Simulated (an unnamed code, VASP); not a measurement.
# Two plane-wave programs on Rh

File INCAR:

```
SYSTEM = Rh
PREC = Accurate
ENCUT = 520
EDIFF = 1E-6
ISMEAR = 0
SIGMA = 0.15
LREAL = .False.
LASPH = .True.
NELM = 100
ALGO = Fast
ISIF = 2
LWAVE = .False.
LCHARG = .False.
GGA = PS
NBANDS = 14
```

Contents of KPOINTS:

```
Automatic mesh
0
Gamma
  22 22 22
  0 0 0
```

The input POSCAR:

```
Rh
1.0
    0.0000000000      1.9966275000      1.9490887500
    1.9966275000      0.0000000000      1.9490887500
    1.9966275000      1.9966275000      0.0000000000
Rh
1
Direct
    0.0000000000      0.0000000000      0.0000000000
```

Input for the unnamed code:

```yaml
crystal:
  lattice:
    - [0.0, 1.9966275, 1.94908875]
    - [1.9966275, 0.0, 1.94908875]
    - [1.9966275, 1.9966275, 0.0]
  atoms:
    - { symbol: Rh, position: [0.0, 0.0, 0.0] }
basis:
  ecutwfc: 420
kpoints:
  mp_grid: { grid: [22, 22, 22] }
hamiltonian:
  xc: pbesol
scf:
  occupations: { method: gaussian, width: 0.15 }
output:
  forces: true
  stress: true
  eigenvalues: true
```

Change from the starting cell: strain +0.050 along x and y, +0.025 along z, atoms carried along.

Alike in both runs: task single point; functional PBEsol; k mesh 22 × 22 × 22; occupations gaussian, width 0.15 eV; no spin polarisation.

|  | VASP | unnamed code |
| --- | --- | --- |
| version | VASP 6.6.1 | unnamed code |
| potentials or method | VASP PAW PBE potentials, release 64 (Rh_pv) | scalar-relativistic, plane waves, PAW |
| plane-wave cutoff (eV) | 520 | 420 |
| valence electrons in the cell | 15 | 17 |

|  | VASP | unnamed code | unnamed code less VASP |
| --- | --- | --- | --- |
| gap on the k mesh at the Fermi level (eV) | none | none | - |
| pressure (GPa) | -28.8 | -28.7 | +0.10 |
| traceless stress, the component that is largest in VASP (GPa) | 2.69 | 2.70 | +0.006 |

VASP's potentials were made for PBE, not for PBEsol. A gap of «none» marks a metal or a gap that the smearing closes. Both programs put the cell under strong tension, so it lies far from rest at this level. With one functional, cell and mesh, what is left measures potentials, basis and numerics. VASP's potentials hold 15 valence electrons a cell and the unnamed code's 17, so a difference there can come from the potentials and not from the codes.

Cost of the runs:

|  | unnamed code | VASP |
| --- | --- | --- |
| wall time | 5.6 s | not given |
| run on | 1 thread | 1 core |
| processor | Intel Xeon Platinum 8488C (Sapphire Rapids) | Intel Xeon Platinum 8375C (Ice Lake) |
| launch command | `dft run input.yaml --threads 1 --pin off --max-ram 2560MiB --backend cpu --events-out ev --progress --plain --runs-dir out` | `mpirun -np 1 vasp_std > vasp.out` |

Each time is that of a single run on a host shared with other jobs, which can slow it. A time includes anything else that the run computed. The unnamed code was a development build. These times show the scale of the cost.
